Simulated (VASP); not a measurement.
# Be (P6_3/mmc) in VASP: single point with PBEsol

Aim: the single point of Be with PBEsol.

All numbers are computed with VASP 6.6.1; they aren't measurements. Logs are shortened: lines on timing, memory, paths and dates and some standing lists are left out, and cuts for length are marked.

### 1 The cell of the first run

The structure is hexagonal, space group P6_3/mmc (No. 194). The conventional cell has a = 2.255 Å, b = 2.255 Å, c = 3.558 Å, α = 90.00°, β = 90.00°, γ = 120.00°. Be (site symmetry -6m2) has 12 Be at 2.20 to 2.25 Å within 2.9 Å.

### 2 Single point, PBEsol

INCAR

```
SYSTEM = Be
ALGO = Normal
EDIFF = 1E-6
ENCUT = 600
GGA = PS
GGA_COMPAT = .False.
ISIF = 2
ISMEAR = 0
LASPH = .True.
LCHARG = .True.
LELF = .True.
LREAL = .False.
LVHAR = .True.
LWAVE = .False.
NBANDS = 9
NELM = 120
PREC = Accurate
SIGMA = 0.1
```

KPOINTS

```
k-points
0
Gamma
  21 21 12
  0 0 0
```

POSCAR

```
Be
1.0
    2.2547857884      0.0000000000      0.0000000000
   -1.1273928942      1.9527017728      0.0000000000
    0.0000000000      0.0000000000      3.5579465303
Be
2
Direct
    0.3333333333      0.6666666667      0.2500000000
    0.6666666667      0.3333333333      0.7500000000
```

Potentials or basis: VASP PAW PBE potentials, release 64 (Be).

Run with:

```bash
$ cat potpaw_PBE.64/Be/POTCAR > POTCAR
$ mpirun -np 1 vasp_std > vasp.out
```

OUTCAR:

```text
SYSTEM = Be
   EDIFF = 1E-6
   ENCUT = 600
   GGA = PS
   ISIF = 2
   ISMEAR = 0
   LASPH = .True.
   LREAL = .False.
   NELM = 120
   PREC = Accurate

 ion  position               nearest neighbor table
   1  0.333  0.667  0.250-   2 2.20   2 2.20   2 2.20   2 2.20   2 2.20   2 2.20
   2  0.667  0.333  0.750-   1 2.20   1 2.20   1 2.20   1 2.20   1 2.20   1 2.20

  LATTYP: Found a hexagonal cell.
 ALAT       =     2.2547857884
 C/A-ratio  =     1.5779532356

  Lattice vectors:

 A1 = (   2.2547857884,   0.0000000000,   0.0000000000)
 A2 = (  -1.1273928942,   1.9527017728,   0.0000000000)
 A3 = (   0.0000000000,   0.0000000000,   3.5579465303)

Analysis of symmetry for initial positions (statically):
=====================================================================
 Subroutine PRICEL returns:
 Original cell was already a primitive cell.

 Routine SETGRP: Setting up the symmetry group for a
 hexagonal supercell.

 Subroutine GETGRP returns: Found 24 space group operations
 (whereof 12 operations were pure point group operations)
 out of a pool of 24 trial point group operations.

The static configuration has the point symmetry D_3d.
 The point group associated with its full space group is D_6h.

Analysis of symmetry for dynamics (positions and initial velocities):
=====================================================================
 Subroutine PRICEL returns:
 Original cell was already a primitive cell.

 Routine SETGRP: Setting up the symmetry group for a
 hexagonal supercell.

 Subroutine GETGRP returns: Found 24 space group operations
 (whereof 12 operations were pure point group operations)
 out of a pool of 24 trial point group operations.

The dynamic configuration has the point symmetry D_3d.
 The point group associated with its full space group is D_6h.

 Subroutine INISYM returns: Found 24 space group operations
 (whereof 12 operations are pure point group operations),
 and found     1 'primitive' translations

----------------------------------------------------------------------------------------

                                     Primitive cell

  volume of cell :      15.6654

  direct lattice vectors                    reciprocal lattice vectors
     2.254785788  0.000000000  0.000000000     0.443501110  0.256055485  0.000000000
    -1.127392894  1.952701773  0.000000000     0.000000000  0.512110971  0.000000000
     0.000000000  0.000000000  3.557946530     0.000000000  0.000000000  0.281060997

  length of vectors
     2.254785788  2.254785788  3.557946530     0.512110971  0.512110971  0.281060997

  position of ions in fractional coordinates (direct lattice)
     0.333333333  0.666666667  0.250000000
     0.666666667  0.333333333  0.750000000

  ion indices of the primitive-cell ions
   primitive index   ion index
                 1           1
                 2           2

----------------------------------------------------------------------------------------

 KPOINTS: k-points

Automatic generation of k-mesh.
 Grid dimensions read from file:
 generate k-points for:   21   21   12

 Generating k-lattice:

  Cartesian coordinates                     Fractional coordinates (reciprocal lattice)
     0.021119100  0.012193118  0.000000000     0.047619048  0.000000000  0.000000000
     0.000000000  0.024386237  0.000000000     0.000000000  0.047619048  0.000000000
     0.000000000  0.000000000  0.023421750     0.000000000  0.000000000  0.083333333

  Length of vectors
     0.024386237  0.024386237  0.023421750

  Shift w.r.t. Gamma in fractional coordinates (k-lattice)
     0.000000000  0.000000000  0.000000000

 Subroutine IBZKPT returns following result:
 ===========================================

 Found    336 irreducible k-points:

 Following reciprocal coordinates:
            Coordinates               Weight
  0.000000  0.000000  0.000000      1.000000
  0.047619  0.000000  0.000000      6.000000
  0.095238  0.000000  0.000000      6.000000
  0.142857  0.000000  0.000000      6.000000
  0.190476  0.000000  0.000000      6.000000
  0.238095 -0.000000  0.000000      6.000000
[... 16 lines left out ...]
  0.142857  0.095238  0.000000     12.000000
  0.190476  0.095238  0.000000     12.000000
 [... further k-points ...]
   k-points           NKPTS =    336   k-points in BZ     NKDIM =    336   number of bands    NBANDS=      9
   number of dos      NEDOS =    301   number of ions     NIONS =      2
   total plane-waves  NPLWV =   9072
   dimension x,y,z NGX =    18 NGY =   18 NGZ =   28
   dimension x,y,z NGXF=    36 NGYF=   36 NGZF=   56
   ions per type =               2
   NGX,Y,Z   is equivalent  to a cutoff of  13.27, 13.27, 13.08 a.u.
   NGXF,Y,Z  is equivalent  to a cutoff of  26.54, 26.54, 26.17 a.u.
 SYSTEM =  Be
   PREC   = accura    normal or accurate (medium, high low for compatibility)
   ISTART =      0    job   : 0-new  1-cont  2-samecut
   ICHARG =      2    charge: 1-file 2-atom 10-const
   ISPIN  =      1    spin polarized calculation?
   LNONCOLLINEAR =      F non collinear calculations
   LSORBIT =      F    spin-orbit coupling
   LASPH  =      T    aspherical Exc in radial PAW
   ENCUT  =  600.0 eV  44.10 Ry    6.64 a.u.   4.50  4.50  7.11*2*pi/ulx,y,z
   NELM   =    120;   NELMIN=  2; NELMDL= -5     # of ELM steps
   EDIFF  = 0.1E-05   stopping-criterion for ELM
   LREAL  =      F    real-space projection
   EDIFFG = 0.1E-04   stopping-criterion for IOM
   NSW    =      0    number of steps for IOM
   IBRION =     -1    ionic relax: 0-MD 1-quasi-New 2-CG
   NFREE  =      0    steps in history (QN), initial steepest desc. (CG)
   ISIF   =      2    stress and relaxation
   ISYM   =      2    0-nonsym 1-usesym 2-fastsym
   POTIM  = 0.5000    time-step for ionic-motion
   TEBEG  =    0.0;   TEEND  =   0.0 temperature during run
   PSTRESS=    0.0 pullay stress
   NELECT =       4.0000    total number of electrons
   NUPDOWN=      -1.0000    fix difference up-down
   EMIN   =  10.00;   EMAX   =-10.00  energy-range for DOS
   EFERMI =   0.00;   METHOD = LEGACY
   ISMEAR =     0;   SIGMA  =   0.10  broadening in eV -4-tet -1-fermi 0-gaus
   EFERMI_NEDOS =   21; number of points for ismear=-14 and -15
   IALGO  =     38    algorithm
   IMIX   =      4    mixing-type and parameters
     AMIX     =   0.40;   BMIX     =  1.00
     AMIX_MAG =   1.60;   BMIX_MAG =  1.00
  volume/ion in A,a.u.               =       7.83        52.86
  Fermi-wavevector in a.u.,A,eV,Ry     =   1.038599  1.962668 14.676443  1.078688
  Thomas-Fermi vector in A             =   2.173091
   LORBIT       =      0    0 simple, 1 ext, 2 COOP (PROOUT), +10 PAW based schemes
   GGA     = PS    functional components
   LHFCALC =     F    Hartree Fock is set to
   AEXX    =    0.0000 exact exchange contribution
   IVDW    =     0    specifies the selected vdW correction
   LEPSILON=     F    determine dielectric tensor
   LRPA    =     F    only Hartree local field effects (RPA)
 non-spin polarized calculation
 Gauss-broadening in eV      SIGMA  =   0.10
  energy-cutoff  :      600.00
  volume of cell :       15.67
 maximum number of plane-waves:       539
 NGX is ok and might be reduce to    18

 number of electron       4.0000000 magnetization

 Free energy of the ion-electron system (eV)
  ---------------------------------------------------
  ext. energy  EPLUGINS =         0.00000000
  ---------------------------------------------------
  free energy    TOTEN  =        -7.99302999 eV

  energy without entropy =       -7.99153021  energy(sigma->0) =       -7.99228010

 E-fermi :   7.1260     XC(G=0): -10.6388

 val. band max:        7.1237481314   @ k =   0.3333   0.0476   0.0000
 cond. band min:       7.1458799564   @ k =   0.3333   0.2857   0.0833
 fundamental gap:      0.0221318250
 Fermi energy:         7.1260389554

 k-point     1 :       0.0000    0.0000    0.0000
  band No.  band energies     occupation
      1      -4.3030      2.00000
      2       2.5789      2.00000
      3       8.2139      0.00000
      4      23.2463      0.00000
      5      23.2463      0.00000
      6      26.0992      0.00000
      7      26.0992      0.00000
      8      28.1358      0.00000
      9      34.3754      0.00000

 k-point     2 :       0.0476    0.0000    0.0000
  band No.  band energies     occupation
      1      -4.2376      2.00000
      2       2.6651      2.00000
      3       8.2326      0.00000
      4      22.6875      0.00000
      5      22.8135      0.00000
      6      26.1082      0.00000
      7      26.3383      0.00000
      8      28.0177      0.00000
      9      33.2012      0.00000

 k-point     3 :       0.0952    0.0000    0.0000
  band No.  band energies     occupation
      1      -4.0416      2.00000
      2       2.9236      2.00000
      3       8.2857      0.00000
      4      21.2671      0.00000
      5      21.8898      0.00000
      6      26.0849      0.00000
      7      26.6493      0.00000
      8      27.6163      0.00000
      9      31.4035      0.00000

 k-point     4 :       0.1429    0.0000    0.0000
  band No.  band energies     occupation
      1      -3.7147      2.00000
      2       3.3537      2.00000
      3       8.3616      0.00000
      4      19.4244      0.00000
      5      20.8575      0.00000
      6      25.9350      0.00000
      7      26.6553      0.00000
      8      26.8015      0.00000
      9      29.4961      0.00000

 k-point     5 :       0.1905    0.0000    0.0000
  band No.  band energies     occupation
      1      -3.2567      2.00000
      2       3.9543      2.00000
      3       8.4302      0.00000
      4      17.4890      0.00000
      5      19.8632      0.00000
      6      25.3990      0.00000
      7      25.4488      0.00000
      8      26.3575      0.00000
      9      27.9397      0.00000

 k-point     6 :       0.2381   -0.0000    0.0000
  band No.  band energies     occupation
      1      -2.6679      2.00000
      2       4.7234      2.00000
      3       8.4208      0.00000
      4      15.6985      0.00000
      5      18.9664      0.00000
      6      23.6160      0.00000
      7      24.1159      0.00000
      8      25.8984      0.00000
      9      27.2141      0.00000
[... 169 lines left out ...]
 k-point    21 :       0.4762    0.0476    0.0000
  band No.  band energies     occupation
      1       2.0983      2.00000
      2       4.0087      2.00000
      3      10.7971      0.00000
      4      13.6488      0.00000
      5      13.8803      0.00000
      6      15.3051      0.00000
      7      18.3347      0.00000
      8      24.0378      0.00000
      9      27.3368      0.00000

 k-point    22 :       0.0952    0.0952    0.0000
  band No.  band energies     occupation
      1      -3.5182      2.00000
      2       3.6114      2.00000
      3       8.4081      0.00000
      4      18.9748      0.00000
      5      19.6387      0.00000
      6      25.9427      0.00000
      7      26.2771      0.00000
      8      26.3586      0.00000
      9      30.3301      0.00000

 k-point    23 :       0.1429    0.0952    0.0000
  band No.  band energies     occupation
      1      -3.0595      2.00000
      2       4.2113      2.00000
      3       8.4831      0.00000
      4      17.1846      0.00000
      5      18.5992      0.00000
      6      25.1349      0.00000
      7      25.3650      0.00000
      8      25.7321      0.00000
      9      29.6728      0.00000

 k-point    24 :       0.1905    0.0952    0.0000
  band No.  band energies     occupation
      1      -2.4696      2.00000
      2       4.9794      2.00000
      3       8.5018      0.00000
      4      15.3843      0.00000
      5      17.6952      0.00000
      6      23.4909      0.00000
      7      24.2410      0.00000
      8      25.2439      0.00000
      9      29.0680      0.00000

 [... further k-points ...]

------------------------ aborting loop because EDIFF is reached ----------------------------------------

  FORCE on cell =-STRESS in cart. coord.  units (eV):
  Direction    XX          YY          ZZ          XY          YZ          ZX
  --------------------------------------------------------------------------------------
  -------------------------------------------------------------------------------------
  Total        0.0378924      0.0378924      0.0451267      0.0000000      0.0000000      0.0000000
  in kB        3.8754507      3.8754507      4.6153345      0.0000000      0.0000000      0.0000000
  external PRESSURE =       4.1220786 kB  Pullay stress =       0.0000000 kB

 VOLUME and BASIS-vectors are now :
 -----------------------------------------------------------------------------
  energy-cutoff  :      600.00
  volume of cell :       15.67
      direct lattice vectors                 reciprocal lattice vectors
     2.254785788  0.000000000  0.000000000     0.443501110  0.256055485  0.000000000
    -1.127392894  1.952701773  0.000000000     0.000000000  0.512110971  0.000000000
     0.000000000  0.000000000  3.557946530     0.000000000  0.000000000  0.281060997

 POSITION                                       TOTAL-FORCE (eV/Angst)
 -----------------------------------------------------------------------------------
     -0.00000      1.30180      0.88949         0.000000     -0.000000      0.000000
      1.12739      0.65090      2.66846        -0.000000      0.000000      0.000000
 -----------------------------------------------------------------------------------
    total drift:                                0.000000     -0.000000      0.000000

  FREE ENERGIE OF THE ION-ELECTRON SYSTEM (eV)
  ---------------------------------------------------
  free  energy   TOTEN  =        -7.9930299884 eV

  energy  without entropy=       -7.9915302100  energy(sigma->0) =       -7.99228010
```

Run time: 22 s. Hardware: 1 thread of Intel Xeon (Emerald Rapids), shared host; peak memory 0.16 GiB.

What came out:

```
Free energy            : -7.9930 eV
Pressure               : 0.4 GPa
Band gap on the k mesh : zero (bands 2 and 3 overlap by 2.09 eV)
```

Levels at points of the mesh, in eV from the Fermi level:
```tsv
k point	band 1	band 2	band 3	band 4	band 5	band 6	band 7
(0.00, 0.00, 0.00)	-11.43	-4.55	1.09	16.12	16.12	18.97	18.97
(0.00, 0.00, 0.50)	-9.27	-9.27	10.69	10.69	17.77	17.77	17.77
```

Caveat: the PAW data sets were made with another functional, which shifts forces and pressure a little.

The gap in the log of VASP goes by the Fermi energy; the results here count the filled bands.